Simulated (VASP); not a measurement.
# Sr (Pm-3m) in VASP: single point with PBE

Aim: the single point of Sr with PBE.

Everything below comes from runs of VASP 6.6.1. Logs are shortened: lines on timing, memory, paths and dates and some standing lists are left out, and cuts for length are marked.

## 1. The cell of the first run

Symmetry: Pm-3m, No. 221, cubic system. The conventional cell has a = 3.852 Å, b = 3.852 Å, c = 3.852 Å, α = 90.00°, β = 90.00°, γ = 90.00°. Within 5.1 Å of Sr (site symmetry m-3m) lie 6 Sr at 3.85 Å.

This isn't the form of Sr at room conditions, which is fcc.

## 2. Single point, PBE

Contents of POSCAR:

```
Sr
1.0
    3.8517103810      0.0000000000      0.0000000000
    0.0000000000      3.8517103810      0.0000000000
    0.0000000000      0.0000000000      3.8517103810
Sr
1
Direct
    0.0000000000      0.0000000000      0.0000000000
```

Contents of INCAR.step1:

```
SYSTEM = Sr
PREC = Accurate
ENCUT = 520
EDIFF = 1E-7
ISMEAR = -1
SIGMA = 0.05
LREAL = .FALSE.
LASPH = .TRUE.
NELM = 60
ALGO = Normal
ISIF = 2
LWAVE = .FALSE.
LCHARG = .TRUE.
GGA = PE
NBANDS = 11
```

Contents of KPOINTS.step1:

```
Automatic mesh
0
G
  13 13 13
  0 0 0
```

Contents of INCAR.step2:

```
SYSTEM = Sr
PREC = Accurate
ENCUT = 520
EDIFF = 1E-7
ISMEAR = -5
SIGMA = 0.05
LREAL = .FALSE.
LASPH = .TRUE.
NELM = 60
ALGO = Normal
ISIF = 2
LWAVE = .FALSE.
LCHARG = .FALSE.
GGA = PE
LORBIT = 11
NBANDS = 11
NEDOS = 1001
ICHARG = 11
```

Contents of KPOINTS.step2:

```
Automatic mesh
0
G
  20 20 20
  0 0 0
```

Potentials or basis: VASP PAW PBE potentials, release 64 (Sr_sv).

Started as:

```
$ cat potpaw_PBE.64/Sr_sv/POTCAR > POTCAR
$ cp INCAR.step1 INCAR
$ cp KPOINTS.step1 KPOINTS
$ mpirun -np 1 vasp_std > vasp.out
$ cp INCAR.step2 INCAR
$ cp KPOINTS.step2 KPOINTS
$ mpirun -np 1 vasp_std > vasp.out
```

OUTCAR:

```text
SYSTEM = Sr
   PREC = Accurate
   ENCUT = 520
   EDIFF = 1E-7
   ISMEAR = -5
   LREAL = .FALSE.
   LASPH = .TRUE.
   NELM = 60
   ISIF = 2
   GGA = PE
   LORBIT = 11
   ICHARG = 11

 ion  position               nearest neighbor table
   1  0.000  0.000  0.000-

  LATTYP: Found a simple cubic cell.
 ALAT       =     3.8517103810

  Lattice vectors:

 A1 = (   3.8517103810,   0.0000000000,   0.0000000000)
 A2 = (   0.0000000000,   3.8517103810,   0.0000000000)
 A3 = (   0.0000000000,   0.0000000000,   3.8517103810)

Analysis of symmetry for initial positions (statically):
=====================================================================
 Subroutine PRICEL returns:
 Original cell was already a primitive cell.

 Routine SETGRP: Setting up the symmetry group for a
 simple cubic supercell.

 Subroutine GETGRP returns: Found 48 space group operations
 (whereof 48 operations were pure point group operations)
 out of a pool of 48 trial point group operations.

The static configuration has the point symmetry O_h .

Analysis of symmetry for dynamics (positions and initial velocities):
=====================================================================
 Subroutine PRICEL returns:
 Original cell was already a primitive cell.

 Routine SETGRP: Setting up the symmetry group for a
 simple cubic supercell.

 Subroutine GETGRP returns: Found 48 space group operations
 (whereof 48 operations were pure point group operations)
 out of a pool of 48 trial point group operations.

The dynamic configuration has the point symmetry O_h .

 Subroutine INISYM returns: Found 48 space group operations
 (whereof 48 operations are pure point group operations),
 and found     1 'primitive' translations

----------------------------------------------------------------------------------------

                                     Primitive cell

  volume of cell :      57.1427

  direct lattice vectors                    reciprocal lattice vectors
     3.851710381  0.000000000  0.000000000     0.259624920  0.000000000  0.000000000
     0.000000000  3.851710381  0.000000000     0.000000000  0.259624920  0.000000000
     0.000000000  0.000000000  3.851710381     0.000000000  0.000000000  0.259624920

  length of vectors
     3.851710381  3.851710381  3.851710381     0.259624920  0.259624920  0.259624920

  position of ions in fractional coordinates (direct lattice)
     0.000000000  0.000000000  0.000000000

  ion indices of the primitive-cell ions
   primitive index   ion index
                 1           1

----------------------------------------------------------------------------------------

 KPOINTS: Automatic mesh

Automatic generation of k-mesh.
 Grid dimensions read from file:
 generate k-points for:   20   20   20

 Generating k-lattice:

  Cartesian coordinates                     Fractional coordinates (reciprocal lattice)
     0.012981246  0.000000000  0.000000000     0.050000000  0.000000000  0.000000000
     0.000000000  0.012981246  0.000000000     0.000000000  0.050000000  0.000000000
     0.000000000  0.000000000  0.012981246     0.000000000  0.000000000  0.050000000

  Length of vectors
     0.012981246  0.012981246  0.012981246

  Shift w.r.t. Gamma in fractional coordinates (k-lattice)
     0.000000000  0.000000000  0.000000000

 TETIRR: Found   3982 inequivalent tetrahedra from    48000

 Subroutine IBZKPT returns following result:
 ===========================================

 Found    286 irreducible k-points:

 Following reciprocal coordinates:
            Coordinates               Weight
  0.000000  0.000000  0.000000      1.000000
  0.050000  0.000000  0.000000      6.000000
  0.100000  0.000000  0.000000      6.000000
  0.150000  0.000000  0.000000      6.000000
  0.200000  0.000000  0.000000      6.000000
  0.250000  0.000000  0.000000      6.000000
[... 16 lines left out ...]
  0.150000  0.100000  0.000000     24.000000
  0.200000  0.100000  0.000000     24.000000
 [... further k-points ...]
   k-points           NKPTS =    286   k-points in BZ     NKDIM =    286   number of bands    NBANDS=     11
   number of dos      NEDOS =   1001   number of ions     NIONS =      1
   total plane-waves  NPLWV =  27000
   dimension x,y,z NGX =    30 NGY =   30 NGZ =   30
   dimension x,y,z NGXF=    60 NGYF=   60 NGZF=   60
   ions per type =               1
   NGX,Y,Z   is equivalent  to a cutoff of  12.95, 12.95, 12.95 a.u.
   NGXF,Y,Z  is equivalent  to a cutoff of  25.90, 25.90, 25.90 a.u.
 SYSTEM =  Sr
   PREC   = accura    normal or accurate (medium, high low for compatibility)
   ISTART =      0    job   : 0-new  1-cont  2-samecut
   ICHARG =     11    charge: 1-file 2-atom 10-const
   ISPIN  =      1    spin polarized calculation?
   LNONCOLLINEAR =      F non collinear calculations
   LSORBIT =      F    spin-orbit coupling
   LASPH  =      T    aspherical Exc in radial PAW
   ENCUT  =  520.0 eV  38.22 Ry    6.18 a.u.   7.16  7.16  7.16*2*pi/ulx,y,z
   NELM   =     60;   NELMIN=  2; NELMDL=  0     # of ELM steps
   EDIFF  = 0.1E-06   stopping-criterion for ELM
   LREAL  =      F    real-space projection
   EDIFFG = 0.1E-05   stopping-criterion for IOM
   NSW    =      0    number of steps for IOM
   IBRION =     -1    ionic relax: 0-MD 1-quasi-New 2-CG
   NFREE  =      0    steps in history (QN), initial steepest desc. (CG)
   ISIF   =      2    stress and relaxation
   ISYM   =      2    0-nonsym 1-usesym 2-fastsym
   POTIM  = 0.5000    time-step for ionic-motion
   TEBEG  =    0.0;   TEEND  =   0.0 temperature during run
   PSTRESS=    0.0 pullay stress
   NELECT =      10.0000    total number of electrons
   NUPDOWN=      -1.0000    fix difference up-down
   EMIN   =  10.00;   EMAX   =-10.00  energy-range for DOS
   EFERMI =   0.00;   METHOD = LEGACY
   ISMEAR =    -5;   SIGMA  =   0.05  broadening in eV -4-tet -1-fermi 0-gaus
   EFERMI_NEDOS =   21; number of points for ismear=-14 and -15
   IALGO  =     38    algorithm
   IMIX   =      4    mixing-type and parameters
     AMIX     =   0.40;   BMIX     =  1.00
     AMIX_MAG =   1.60;   BMIX_MAG =  1.00
  volume/ion in A,a.u.               =      57.14       385.62
  Fermi-wavevector in a.u.,A,eV,Ry     =   0.915703  1.730427 11.408643  0.838512
  Thomas-Fermi vector in A             =   2.040474
   LORBIT       =     11    0 simple, 1 ext, 2 COOP (PROOUT), +10 PAW based schemes
   GGA     = PE    functional components
   LHFCALC =     F    Hartree Fock is set to
   AEXX    =    0.0000 exact exchange contribution
   IVDW    =     0    specifies the selected vdW correction
   LEPSILON=     F    determine dielectric tensor
   LRPA    =     F    only Hartree local field effects (RPA)
 non-spin polarized calculation
 Fermi weights with tetrahedron method with Bloechl corrections
  energy-cutoff  :      520.00
  volume of cell :       57.14
 maximum number of plane-waves:      1568
 NGX is ok and might be reduce to    30

 number of electron      10.0000000 magnetization

 Free energy of the ion-electron system (eV)
  ---------------------------------------------------
  ext. energy  EPLUGINS =         0.00000000
  ---------------------------------------------------
  free energy    TOTEN  =        -1.25109848 eV

  energy without entropy =       -1.25109848  energy(sigma->0) =       -1.25109848

 E-fermi :   1.3030     XC(G=0):  -7.2202

 val. band max:        1.3197290825   @ k =   0.5000   0.3000   0.3000
 cond. band min:       1.2388206144   @ k =   0.5000   0.2000   0.2000
 fundamental gap:     -0.0809084681
 Fermi energy:         1.3030214408

 k-point     1 :       0.0000    0.0000    0.0000
  band No.  band energies     occupation
      1     -35.5344      2.00000
      2     -17.3868      2.00000
      3     -17.3868      2.00000
      4     -17.3868      2.00000
      5      -2.0880      2.00000
      6       2.0299      0.00000
      7       2.0299      0.00000
      8       6.2225      0.00000
      9       6.2225      0.00000
     10       6.2225      0.00000
     11       8.6717      0.00000

 k-point     2 :       0.0500    0.0000    0.0000
  band No.  band energies     occupation
      1     -35.5340      2.00000
      2     -17.3938      2.00000
      3     -17.3862      2.00000
      4     -17.3862      2.00000
      5      -2.0551      2.00000
      6       2.0416      0.00000
      7       2.0463      0.00000
      8       6.1373      0.00000
      9       6.1373      0.00000
     10       6.2270      0.00000
     11       8.4779      0.00000

 k-point     3 :       0.1000    0.0000    0.0000
  band No.  band energies     occupation
      1     -35.5327      2.00000
      2     -17.4140      2.00000
      3     -17.3845      2.00000
      4     -17.3845      2.00000
      5      -1.9576      2.00000
      6       2.0763      0.00000
      7       2.0903      0.00000
      8       5.9206      0.00000
      9       5.9206      0.00000
     10       6.2400      0.00000
     11       8.0427      0.00000

 k-point     4 :       0.1500    0.0000    0.0000
  band No.  band energies     occupation
      1     -35.5307      2.00000
      2     -17.4453      2.00000
      3     -17.3818      2.00000
      4     -17.3818      2.00000
      5      -1.7992      2.00000
      6       2.1317      0.00000
      7       2.1446      0.00000
      8       5.6421      0.00000
      9       5.6421      0.00000
     10       6.2604      0.00000
     11       7.5659      0.00000
[... 239 lines left out ...]
 k-point    22 :       0.1000    0.1000    0.0000
  band No.  band energies     occupation
      1     -35.5310      2.00000
      2     -17.4129      2.00000
      3     -17.4103      2.00000
      4     -17.3822      2.00000
      5      -1.8281      2.00000
      6       2.1265      0.00000
      7       2.1529      0.00000
      8       5.5711      0.00000
      9       5.8481      0.00000
     10       6.0555      0.00000
     11       8.3420      0.00000

 k-point    23 :       0.1500    0.1000    0.0000
  band No.  band energies     occupation
      1     -35.5291      2.00000
      2     -17.4429      2.00000
      3     -17.4087      2.00000
      4     -17.3796      2.00000
      5      -1.6707      2.00000
      6       2.1770      0.00000
      7       2.2192      0.00000
      8       5.2651      0.00000
      9       5.6339      0.00000
     10       6.0297      0.00000
     11       7.9346      0.00000

 k-point    24 :       0.2000    0.1000    0.0000
  band No.  band energies     occupation
      1     -35.5266      2.00000
      2     -17.4818      2.00000
      3     -17.4053      2.00000
      4     -17.3763      2.00000
      5      -1.4585      2.00000
      6       2.2243      0.00000
      7       2.2864      0.00000
      8       4.9675      0.00000
      9       5.3656      0.00000
     10       6.0490      0.00000
     11       7.5139      0.00000

 [... further k-points ...]

------------------------ aborting loop because EDIFF is reached ----------------------------------------

  FORCE on cell =-STRESS in cart. coord.  units (eV):
  Direction    XX          YY          ZZ          XY          YZ          ZX
  --------------------------------------------------------------------------------------
  -------------------------------------------------------------------------------------
  Total       -0.0290967     -0.0290967     -0.0290967      0.0000000     -0.0000000      0.0000000
  in kB       -0.8158182     -0.8158182     -0.8158182      0.0000000     -0.0000000      0.0000000
  external PRESSURE =      -0.8158182 kB  Pullay stress =       0.0000000 kB

 VOLUME and BASIS-vectors are now :
 -----------------------------------------------------------------------------
  energy-cutoff  :      520.00
  volume of cell :       57.14
      direct lattice vectors                 reciprocal lattice vectors
     3.851710381  0.000000000  0.000000000     0.259624920  0.000000000  0.000000000
     0.000000000  3.851710381  0.000000000     0.000000000  0.259624920  0.000000000
     0.000000000  0.000000000  3.851710381     0.000000000  0.000000000  0.259624920

 POSITION                                       TOTAL-FORCE (eV/Angst)
 -----------------------------------------------------------------------------------
      0.00000      0.00000      0.00000         0.000000      0.000000      0.000000
 -----------------------------------------------------------------------------------
    total drift:                               -0.000000     -0.000000     -0.000000

  FREE ENERGIE OF THE ION-ELECTRON SYSTEM (eV)
  ---------------------------------------------------
  free  energy   TOTEN  =        -1.2510984840 eV

  energy  without entropy=       -1.2510984840  energy(sigma->0) =       -1.25109848

 total charge

# of ion       s       p       d       tot
------------------------------------------
    1        2.061   5.715   0.148   7.924
```

Run time: 78 s. Hardware: 1 thread of AMD EPYC 7R13 (Zen 3), shared host; peak memory 0.27 GiB.

What came out:

```yaml
Valence_electrons_inside_the_program's_atomic_spheres: Sr 7.92
```
